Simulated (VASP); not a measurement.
A run of VASP 6.6.1:

Contents of INCAR:

```
SYSTEM = In
PREC = Accurate
ENCUT = 400
EDIFF = 1E-8
ISMEAR = -1
SIGMA = 0.05
LREAL = .False.
LASPH = .True.
NELM = 120
ALGO = Normal
ISIF = 2
LWAVE = .False.
LCHARG = .False.
GGA = CA
LEFG = .True.
NBANDS = 12
GGA_COMPAT = .False.
```

KPOINTS

```
Automatic mesh
0
Gamma
  14 14 14
  0 0 0
```

File POSCAR:

```
In
1.0
   -1.6261500000      1.6261500000      2.4492105000
    1.6261500000     -1.6261500000      2.4492105000
    1.6261500000      1.6261500000     -2.4492105000
In
1
Direct
    0.0000000000      0.0000000000      0.0000000000
```

Potentials or basis: VASP PAW LDA potentials, release 64 (In_d).

Command:

```console
$ cat potpaw_LDA.64/In_d/POTCAR > POTCAR
$ mpirun -np 1 vasp_std > vasp.out
```

Hardware: 1 thread of Intel Xeon 8481C, on a shared host.

How long does it take, and how much memory?

Run time: 27 s on 1 thread of Intel Xeon 8481C, on a shared host, peak memory 0.16 GiB. Counts: scf iterations 11, k points 244.
